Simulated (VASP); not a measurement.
The system is BiSe4.

```
CELL_PARAMETERS angstrom
3.29476 1.90223 3.69079
-3.29476 1.90223 3.69079
0.00000 -3.80446 3.69079
ATOMIC_POSITIONS crystal
Bi 0.00000 0.00000 0.00000
Se 0.50000 0.50000 0.00000
Se 0.00000 0.50000 0.50000
Se 0.50000 0.00000 0.50000
Se 0.50000 0.50000 0.50000
```

The cell was generated, and may not be a known phase.

- Program: VASP 6.6.1
- Task: relaxation of cell and atoms
- Functional: PBE
- Potentials or basis: VASP PAW PBE potentials, release 64 (Bi_d, Se)
- Cutoff: 500 eV
- k mesh: 3 × 3 × 3
- Occupations: gaussian, width 0.2 eV
- Spin: no spin polarisation

At the start: pressure -0.4 GPa; volume 27.76 Å³/atom.

Q: Where does the relaxation end?

A: Over 23 steps the energy falls by 123.1 meV/atom and the volume is 26.37 Å³/atom (-5.0 %); space group R-3m (No. 166, to 0.1 Å) before, Pm-3m (No. 221, to 0.1 Å).

Step by step:
```csv
step,energy change (eV),largest force (eV/Å),pressure (GPa),volume (Å³)
1,0.0000,0.0000,-0.39,138.79
2,-0.0033,0.0000,0.02,137.43
3,-0.0040,0.0000,0.29,136.59
4,-0.0065,0.0000,0.35,136.29
5,-0.0166,0.0000,0.53,135.41
6,-0.0503,0.0000,0.91,133.60
7,-0.1727,0.0000,1.84,129.79
8,-0.3919,0.0000,5.40,121.41
9,-0.3863,0.0000,5.86,120.61
10,-0.3902,0.0000,5.59,121.06
11,-0.3905,0.0000,5.61,121.03
12,-0.3913,0.0000,5.64,120.96
13,-0.3926,0.0000,5.73,120.81
14,-0.3936,0.0000,5.91,120.50
15,-0.3953,0.0000,5.88,120.54
16,-0.4004,0.0000,5.80,120.65
17,-0.4103,0.0000,5.64,120.89
18,-0.4294,0.0000,5.33,121.36
19,-0.4645,0.0000,4.73,122.31
20,-0.5227,0.0000,3.58,124.21
21,-0.5952,0.0000,1.55,128.06
22,-0.5895,0.0000,-1.67,135.93
23,-0.6153,0.0000,-0.14,131.85
```

Final structure:
```
Bi Se
1.0
     3.59545    2.07583    2.94426
    -3.59545    2.07583    2.94426
     0.00000   -4.15166    2.94426
Bi Se
1 4
Direct
  0.00000 0.00000 0.00000
  0.50000 0.50000 0.00000
  0.00000 0.50000 0.50000
  0.50000 0.00000 0.50000
  0.50000 0.50000 0.50000
```

Caveat: the k points lie up to 0.41 Å⁻¹ apart in the final cell, too coarse for converged energies and pressures of a metal; an odd number of electrons without spin polarisation forces a metal; a magnetic or distorted state may lie lower.

The PBE cell relaxation behind this (5 atoms in its input) took 6.1 min on one MPI rank of Intel Xeon (Emerald Rapids). Command: `mpirun -np 1 vasp_std > vasp.out`. The host was shared with other jobs.
